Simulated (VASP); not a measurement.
# MoSeS: single point with PBEsol+D3(BJ)

MoSeS, a slab with vacuum:

```xyz
3
Lattice="3.2741 0.0000 0.0000 -1.6370 2.8354 0.0000 0.0000 0.0000 24.5200" Properties=species:S:1:pos:R:3 pbc="T T T"
S     0.0000    0.0000   13.4998
Mo    0.0000    1.8903   14.9857
Se    0.0000    0.0000   16.6562
```

```json
{
 "Program": "VASP 6.6.1",
 "Task": "single point",
 "Functional": "PBEsol",
 "Dispersion": "D3(BJ)",
 "Potentials or basis": "VASP PAW PBE potentials, release 64 (S, Mo_sv, Se)",
 "Cutoff": "400 eV",
 "k mesh": "12 × 12 × 1",
 "Occupations": "gaussian, width 0.04 eV",
 "Spin": "no spin polarisation",
 "Dipole correction": "yes",
 "Further INCAR settings": "ALGO = Normal; EDIFF = 1e-06; NBANDS = 20; NELMDL = -8"
}
```

```json
{"Largest force": "0.204 eV/Å", "Band gap on the k mesh": "1.21 eV (least direct gap 1.45 eV)", "Dispersion energy per atom": "-0.255 eV"}
```

Forces in eV/Å, atoms in the order of the input:
```
S    0.000  0.000 -0.204
Mo   0.000  0.000  0.163
Se   0.000  0.000  0.041
```

Levels at points of the mesh, in eV from the valence-band top:
```
           k point  band 10  band 11  band 12  band 13  band 14  band 15  band 16  band 17
(0.00, 0.00, 0.00)    -1.91    -1.54    -1.54     0.00     2.61     2.61     2.99     2.99
(0.50, 0.00, 0.00)    -3.28    -1.91    -1.08    -0.79     1.79     2.25     3.53     4.09
```

It took 2.2 min on 1 thread of AMD EPYC 7R43 64-Core Processor (Zen 3), with other jobs on the host, peak memory 0.27 GiB.

Caveat: the PAW data sets were made with another functional, which shifts forces and pressure a little.
